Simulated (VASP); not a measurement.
# Al16O23 (a cell with a defect) in VASP: single point with PBEsol

Aim: the single point of Al16O23 (a cell with a defect) with PBEsol.

All numbers are computed with VASP 6.6.1; they aren't measurements. Logs are shortened: lines on timing, memory, paths and dates and some standing lists are left out, and cuts for length are marked.

## (1) The cell of the first run

The cell holds a defect, 39 atoms: a = 6.988 Å, b = 6.988 Å, c = 6.988 Å, α = 85.73°, β = 85.73°, γ = 85.73°.

## (2) Single point, PBEsol

INCAR reads:

```
  PREC = Accurate
  ENCUT = 520
  EDIFF = 1E-6
  ISMEAR = 0
  SIGMA = 0.05
  LREAL = Auto
  LASPH = True
  NELM = 60
  ALGO = Normal
  ISIF = 2
  LWAVE = False
  LCHARG = False
  GGA = PS
  NBANDS = 118
  NELECT = 184.0
```

KPOINTS reads:

```
Automatic mesh
0
Gamma
  2 2 2
```

POSCAR reads:

```
Al16O23
1.0
   -4.7537000000     -2.7445500000      4.3241670000
    4.7537000000     -2.7445500000      4.3241670000
    0.0000000000      5.4891000000      4.3241670000
Al O
16 23
Direct
    0.3546225439      0.3557227396      0.3605613211
    0.1373448572      0.1518518728      0.1697624174
    0.6591774041      0.6409006933      0.6413374400
    0.8498491869      0.8542331404      0.8468536102
    0.8483249438      0.8628121853      0.3296087533
    0.6444322395      0.6455368527      0.1388332645
    0.1459157311      0.1503091510      0.6525421290
    0.3592562628      0.3409715583      0.8580401644
    0.8519282233      0.3464747871      0.8540154091
    0.6536845615      0.1482151377      0.6453693355
    0.1413211750      0.6309282179      0.1381997179
    0.3692526057      0.8589002486      0.3612173064
    0.3682443458      0.8477188604      0.8205388530
    0.1524297456      0.6319107815      0.6788529620
    0.6444491436      0.1554502585      0.1443881336
    0.8446998978      0.3557012231      0.3549927850
    0.5983327840      0.4018178588      0.7496962064
    0.7627857979      0.6059033695      0.3970738107
    0.4009544685      0.7379969828      0.5904764362
    0.4019846160      0.5981587540      0.2496825502
    0.2489686678      0.4034773663      0.6057398778
    0.5961241371      0.2559257653      0.4056727988
    0.1047878947      0.8953647085      0.7496780578
    0.2577539406      0.1038956828      0.4135077652
    0.9043389980      0.2501033500      0.5985144643
    0.8901090863      0.1100392460      0.2496937760
    0.7575933962      0.9012192035      0.5867417464
    0.1463472829      0.8538172537      0.2496736403
    0.0938160139      0.4065404181      0.2627086855
    0.2621398007      0.5991983025      0.9089117507
    0.8962906607      0.7423827574      0.0858853236
    0.9065948495      0.5942366864      0.7470587513
    0.7442122914      0.4040214926      0.0937115432
    0.0989278169      0.2425422646      0.9126313443
    0.5936106995      0.9063283720      0.2366495015
    0.7500608061      0.0958070669      0.9008609190
    0.3942481196      0.2373543316      0.1023062993
    0.4059199921      0.0935454207      0.7523176474
    0.5966807011      0.7511915032      0.8936455262
```

Potentials or basis: VASP PAW PBE potentials, release 64 (Al, O).

The run is started by

```
cat potpaw_PBE.64/Al/POTCAR potpaw_PBE.64/O/POTCAR > POTCAR
mpirun -np 1 vasp_std > vasp.out
```

OUTCAR:

```text
PREC = Accurate
   ENCUT = 520
   EDIFF = 1E-6
   ISMEAR = 0
   LREAL = Auto
   LASPH = True
   NELM = 60
   ISIF = 2
   GGA = PS
   NELECT = 184.0

 ion  position               nearest neighbor table
   1  0.355  0.356  0.361-  22 1.82  20 1.85  21 1.86  24 1.93  29 1.99  37 2.03   2 2.65  15 2.79
                             7 2.79  11 2.79  10 3.19   6 3.21  14 3.23
   2  0.137  0.152  0.170-  26 1.81  34 1.89  29 1.93  37 1.95  24 1.95  28 2.11   1 2.65  16 2.71
                            12 2.83   8 2.88   5 3.06   9 3.24  11 3.34
   3  0.659  0.641  0.641-  18 1.83  17 1.85  32 1.93  19 1.93  39 1.98  27 1.99   4 2.64  13 2.69
                             9 2.77   5 2.88  16 3.08  12 3.15   8 3.28
   4  0.850  0.854  0.847-  31 1.83  36 1.83  23 1.89  39 1.96  27 1.97  32 2.00   3 2.64  10 2.74
                            14 2.77   6 2.79   7 3.19  11 3.22  15 3.25
   5  0.848  0.863  0.330-  26 1.81  27 1.89  35 1.94  18 1.95  31 1.95  28 2.11   6 2.65  15 2.71
                            11 2.83   3 2.88   2 3.06  10 3.24  12 3.34
   6  0.644  0.646  0.139-  33 1.82  20 1.85  39 1.86  31 1.93  35 1.99  18 2.03   5 2.65  16 2.79
                             4 2.79  12 2.79   9 3.19   1 3.21  13 3.23
   7  0.146  0.150  0.653-  24 1.83  25 1.83  23 1.89  21 1.96  34 1.97  38 2.00   8 2.64   9 2.74
                            13 2.77   1 2.79   4 3.19  12 3.22  16 3.25
   8  0.359  0.341  0.858-  37 1.83  17 1.85  38 1.93  30 1.93  21 1.98  34 1.99   7 2.64  14 2.69
                            10 2.77   2 2.88  15 3.08  11 3.15   3 3.28
   9  0.852  0.346  0.854-  33 1.84  34 1.88  32 1.89  36 1.94  25 1.95  17 1.97  10 2.62  15 2.73
                             7 2.74   3 2.77  14 3.12   6 3.19   2 3.24
  10  0.654  0.148  0.645-  22 1.84  27 1.88  38 1.89  25 1.94  36 1.95  17 1.97   9 2.62  16 2.73
                             4 2.74   8 2.77  13 3.12   1 3.19   5 3.24
  11  0.141  0.631  0.138-  30 1.78  29 1.78  28 1.80  31 1.88  20 2.02   1 2.79   5 2.83  12 2.94
                            13 3.01   8 3.15  16 3.16  14 3.20   4 3.22   2 3.34
  12  0.369  0.859  0.361-  19 1.78  35 1.78  28 1.80  24 1.88  20 2.03   6 2.79   2 2.83  11 2.94
                            14 3.01   3 3.15  15 3.16  13 3.20   7 3.22   5 3.34
  13  0.368  0.848  0.821-  39 1.78  38 1.78  19 1.82  23 1.94  30 1.98  14 2.51   3 2.69   7 2.77
                            11 3.01  10 3.12  12 3.20   6 3.23
  14  0.152  0.632  0.679-  21 1.78  32 1.78  30 1.82  23 1.94  19 1.98  13 2.51   8 2.69   4 2.77
                            12 3.01   9 3.12  11 3.20   1 3.23
  15  0.644  0.155  0.144-  37 1.84  35 1.86  36 1.87  26 1.91  33 1.92  22 2.00  16 2.64   5 2.71
                             9 2.73   1 2.79   8 3.08  12 3.16   4 3.25
  16  0.845  0.356  0.355-  18 1.84  29 1.86  25 1.87  26 1.91  22 1.92  33 2.00  15 2.64   2 2.71
                            10 2.73   6 2.79   3 3.08  11 3.16   7 3.25
  17  0.598  0.402  0.750-   8 1.85   3 1.85   9 1.97  10 1.97
  18  0.763  0.606  0.397-   3 1.83  16 1.84   5 1.95   6 2.03
  19  0.401  0.738  0.590-  12 1.78  13 1.82   3 1.93  14 1.98
  20  0.402  0.598  0.250-   1 1.85   6 1.85  11 2.02  12 2.03
  21  0.249  0.403  0.606-  14 1.78   1 1.86   7 1.96   8 1.98
  22  0.596  0.256  0.406-   1 1.82  10 1.84  16 1.92  15 2.00
[... 15 lines left out ...]
  38  0.406  0.094  0.752-  13 1.78  10 1.89   8 1.93   7 2.00
  39  0.597  0.751  0.894-  13 1.78   6 1.86   4 1.96   3 1.98

  LATTYP: Found a trigonal (rhomboedric) cell.
 ALAT       =     6.9877492123
 COS(alpha) =     0.0744094229

  Lattice vectors:

 A1 = (  -4.7537000000,  -2.7445500000,   4.3241670000)
 A2 = (   4.7537000000,  -2.7445500000,   4.3241670000)
 A3 = (   0.0000000000,   5.4891000000,   4.3241670000)

Analysis of symmetry for initial positions (statically):
=====================================================================
 Subroutine PRICEL returns:
 Original cell was already a primitive cell.

 Routine SETGRP: Setting up the symmetry group for a
 trigonal (rhombohedral) supercell.

 Subroutine GETGRP returns: Found  1 space group operations
 (whereof  1 operations were pure point group operations)
 out of a pool of 12 trial point group operations.

The static configuration has the point symmetry C_1 .

Analysis of symmetry for dynamics (positions and initial velocities):
=====================================================================
 Subroutine PRICEL returns:
 Original cell was already a primitive cell.

 Routine SETGRP: Setting up the symmetry group for a
 trigonal (rhombohedral) supercell.

 Subroutine GETGRP returns: Found  1 space group operations
 (whereof  1 operations were pure point group operations)
 out of a pool of 12 trial point group operations.

The dynamic configuration has the point symmetry C_1 .

 Subroutine INISYM returns: Found  1 space group operations
 (whereof  1 operations are pure point group operations),
 and found     1 'primitive' translations

----------------------------------------------------------------------------------------

                                     Primitive cell

  volume of cell :     338.4984
[... 98 lines left out ...]
 generate k-points for:    2    2    2

 Generating k-lattice:

  Cartesian coordinates                     Fractional coordinates (reciprocal lattice)
    -0.052590614 -0.030363205  0.038543069     0.500000000 -0.000000000  0.000000000
     0.052590614 -0.030363205  0.038543069    -0.000000000  0.500000000  0.000000000
     0.000000000  0.060726409  0.038543069     0.000000000  0.000000000  0.500000000

  Length of vectors
     0.071925413  0.071925413  0.071925412

  Shift w.r.t. Gamma in fractional coordinates (k-lattice)
     0.000000000  0.000000000  0.000000000

 Subroutine IBZKPT returns following result:
 ===========================================

 Found      8 irreducible k-points:

 Following reciprocal coordinates:
            Coordinates               Weight
  0.000000  0.000000  0.000000      1.000000
  0.500000 -0.000000  0.000000      1.000000
 -0.000000  0.500000  0.000000      1.000000
  0.000000  0.000000  0.500000      1.000000
  0.500000  0.500000  0.000000      1.000000
  0.500000  0.000000  0.500000      1.000000
  0.000000  0.500000  0.500000      1.000000
  0.500000  0.500000  0.500000      1.000000
   k-points           NKPTS =      8   k-points in BZ     NKDIM =      8   number of bands    NBANDS=    118
   number of dos      NEDOS =    301   number of ions     NIONS =     39
   total plane-waves  NPLWV = 157464
   dimension x,y,z NGX =    54 NGY =   54 NGZ =   54
   dimension x,y,z NGXF=   108 NGYF=  108 NGZF=  108
   ions per type =              16  23
   NGX,Y,Z   is equivalent  to a cutoff of  12.85, 12.85, 12.85 a.u.
   NGXF,Y,Z  is equivalent  to a cutoff of  25.69, 25.69, 25.69 a.u.
 SYSTEM =  unknown system
   PREC   = accura    normal or accurate (medium, high low for compatibility)
   ISTART =      0    job   : 0-new  1-cont  2-samecut
   ICHARG =      2    charge: 1-file 2-atom 10-const
   ISPIN  =      1    spin polarized calculation?
   LNONCOLLINEAR =      F non collinear calculations
   LSORBIT =      F    spin-orbit coupling
   LASPH  =      T    aspherical Exc in radial PAW
   ENCUT  =  520.0 eV  38.22 Ry    6.18 a.u.  12.99 12.99 12.99*2*pi/ulx,y,z
   NELM   =     60;   NELMIN=  2; NELMDL= -5     # of ELM steps
   EDIFF  = 0.1E-05   stopping-criterion for ELM
   LREAL  =      T    real-space projection
   EDIFFG = 0.1E-04   stopping-criterion for IOM
   NSW    =      0    number of steps for IOM
   IBRION =     -1    ionic relax: 0-MD 1-quasi-New 2-CG
   NFREE  =      0    steps in history (QN), initial steepest desc. (CG)
   ISIF   =      2    stress and relaxation
   ISYM   =      2    0-nonsym 1-usesym 2-fastsym
   POTIM  = 0.5000    time-step for ionic-motion
   TEBEG  =    0.0;   TEEND  =   0.0 temperature during run
   PSTRESS=    0.0 pullay stress
   NELECT =     184.0000    total number of electrons
   NUPDOWN=      -1.0000    fix difference up-down
   EMIN   =  10.00;   EMAX   =-10.00  energy-range for DOS
   EFERMI =   0.00;   METHOD = LEGACY
   ISMEAR =     0;   SIGMA  =   0.05  broadening in eV -4-tet -1-fermi 0-gaus
   EFERMI_NEDOS =   21; number of points for ismear=-14 and -15
   IALGO  =     38    algorithm
   IMIX   =      4    mixing-type and parameters
     AMIX     =   0.40;   BMIX     =  1.00
     AMIX_MAG =   1.60;   BMIX_MAG =  1.00
  volume/ion in A,a.u.               =       8.68        58.57
  Fermi-wavevector in a.u.,A,eV,Ry     =   1.336068  2.524802 24.287457  1.785078
  Thomas-Fermi vector in A             =   2.464723
   LORBIT       =      0    0 simple, 1 ext, 2 COOP (PROOUT), +10 PAW based schemes
   GGA     = PS    functional components
   LHFCALC =     F    Hartree Fock is set to
   AEXX    =    0.0000 exact exchange contribution
   IVDW    =     0    specifies the selected vdW correction
   LEPSILON=     F    determine dielectric tensor
   LRPA    =     F    only Hartree local field effects (RPA)
 non-spin polarized calculation
 Gauss-broadening in eV      SIGMA  =   0.05
  energy-cutoff  :      520.00
  volume of cell :      338.50
 maximum number of plane-waves:      9142
 NGX is ok and might be reduce to    54

 number of electron     183.9999997 magnetization

 Free energy of the ion-electron system (eV)
  ---------------------------------------------------
  ext. energy  EPLUGINS =         0.00000000
  ---------------------------------------------------
  free energy    TOTEN  =      -319.01443287 eV

  energy without entropy =     -319.01443287  energy(sigma->0) =     -319.01443287

 E-fermi :   6.3146     XC(G=0): -11.7305

 val. band max:        6.0187315497   @ k =   0.0000   0.0000   0.5000
 cond. band min:       9.8755967886   @ k =   0.0000   0.0000   0.0000
 fundamental gap:      3.8568652389
 Fermi energy:         6.3145507046

 k-point     1 :       0.0000    0.0000    0.0000
  band No.  band energies     occupation
      1     -13.2988      2.00000
      2     -12.4279      2.00000
      3     -12.0902      2.00000
      4     -12.0036      2.00000
      5     -11.7055      2.00000
      6     -11.5050      2.00000
[... 845 lines left out ...]
    103      15.5637      0.00000
    104      15.6871      0.00000
 [bands above 104 left out]

------------------------ aborting loop because EDIFF is reached ----------------------------------------

  FORCE on cell =-STRESS in cart. coord.  units (eV):
  Direction    XX          YY          ZZ          XY          YZ          ZX
  --------------------------------------------------------------------------------------
  -------------------------------------------------------------------------------------
  Total       -5.5999271    -13.8756688     -9.8852451     -0.0010484      6.4262671      0.0027216
  in kB      -26.5055199    -65.6761796    -46.7887452     -0.0049622     30.4167445      0.0128817
  external PRESSURE =     -46.3234815 kB  Pullay stress =       0.0000000 kB

 VOLUME and BASIS-vectors are now :
 -----------------------------------------------------------------------------
  energy-cutoff  :      520.00
  volume of cell :      338.50
      direct lattice vectors                 reciprocal lattice vectors
    -4.753700000 -2.744550000  4.324167000    -0.105181227 -0.060726409  0.077086138
     4.753700000 -2.744550000  4.324167000     0.105181227 -0.060726409  0.077086138
     0.000000000  5.489100000  4.324167000     0.000000000  0.121452819  0.077086138

 POSITION                                       TOTAL-FORCE (eV/Angst)
 -----------------------------------------------------------------------------------
      0.00523      0.02958      4.63078         0.003750      0.002447      0.002605
      0.06896      0.13813      1.98462        -0.004704      0.006614     -0.006928
     -0.08688     -0.04776      8.39501         0.006640      0.013537     -0.006631
      0.02084     -0.02847     11.03067        -0.000439     -0.002617      0.006201
      0.06887     -2.88705      8.82453        -0.004974     -0.003529      0.006506
      0.00525     -2.77831      6.17838         0.003086     -0.002579     -0.001230
[... 31 lines left out ...]
     -1.48494      2.75874      5.41292         0.008760     -0.003631      0.009364
      0.73450      1.20601      9.69270        -0.016272      0.004679      0.013725
 -----------------------------------------------------------------------------------
    total drift:                                0.017406     -0.007590     -0.007530

  FREE ENERGIE OF THE ION-ELECTRON SYSTEM (eV)
  ---------------------------------------------------
  free  energy   TOTEN  =      -319.0144328734 eV

  energy  without entropy=     -319.0144328734  energy(sigma->0) =     -319.01443287
```

Wall time 7 min (1 thread of Intel Xeon 8481C, shared host); peak memory 0.49 GiB.

Results:

* Free energy: -319.0144 eV
* Largest force: 0.022 eV/Å

Forces on the atoms (eV/Å):
```
Al   0.004  0.002  0.003
Al  -0.005  0.007 -0.007
Al   0.007  0.014 -0.007
Al   0.000 -0.003  0.006
Al  -0.005 -0.004  0.007
Al   0.003 -0.003 -0.001
Al   0.001  0.003 -0.006
Al   0.007 -0.016  0.006
Al   0.002 -0.001  0.006
Al   0.002  0.002 -0.006
Al   0.001 -0.007 -0.011
Al   0.004  0.008  0.005
Al   0.002  0.022  0.002
Al   0.002 -0.022 -0.004
Al  -0.006  0.002 -0.005
Al  -0.005 -0.006  0.004
O    0.001 -0.001  0.000
O    0.005 -0.007 -0.006
O   -0.006 -0.009  0.003
O    0.001  0.000  0.001
O   -0.017 -0.004 -0.013
O    0.004  0.004 -0.004
O    0.017  0.000  0.000
O   -0.013  0.000 -0.006
O   -0.005 -0.004  0.001
O    0.004  0.000  0.000
O   -0.005 -0.003  0.004
O    0.021  0.001  0.006
O   -0.004  0.004 -0.001
O   -0.007  0.008 -0.001
O   -0.010  0.003  0.004
O    0.008  0.003 -0.009
O    0.005 -0.003  0.003
O   -0.004  0.002 -0.006
O   -0.004 -0.003  0.004
O   -0.004  0.006 -0.001
O    0.007  0.006  0.006
O    0.009 -0.004  0.009
O   -0.016  0.005  0.014
```

Levels at points of the mesh, in eV from the Fermi level:
```tsv
k point	band 88	band 89	band 90	band 91	band 92	band 93	band 94	band 95	band 96	band 97
(0.00, 0.00, 0.00)	-0.68	-0.57	-0.42	-0.34	-0.34	3.56	5.54	6.92	7.62	7.84
(0.50, 0.00, 0.00)	-0.77	-0.70	-0.61	-0.53	-0.42	4.09	5.43	6.98	7.59	7.78
(0.00, 0.50, 0.00)	-0.77	-0.70	-0.61	-0.53	-0.42	4.09	5.43	6.98	7.59	7.78
(0.00, 0.00, 0.50)	-0.74	-0.66	-0.61	-0.49	-0.30	4.50	4.85	7.42	7.54	8.05
(0.50, 0.50, 0.00)	-0.72	-0.64	-0.54	-0.44	-0.43	4.28	5.38	7.26	7.44	7.83
(0.50, 0.00, 0.50)	-0.68	-0.64	-0.60	-0.53	-0.47	4.55	5.09	7.41	7.56	7.87
(0.00, 0.50, 0.50)	-0.68	-0.64	-0.60	-0.53	-0.47	4.55	5.09	7.41	7.56	7.87
(0.50, 0.50, 0.50)	-0.64	-0.58	-0.55	-0.48	-0.32	4.52	5.24	7.41	7.58	7.86
```

Caveat: the k points lie up to 0.45 Å⁻¹ apart; the cell carries a net charge on a neutralising background, which shifts energy and pressure; the cell is charged against a uniform background, so pressure and absolute levels hang on convention; the PAW data sets were made with another functional, which shifts forces and pressure a little.
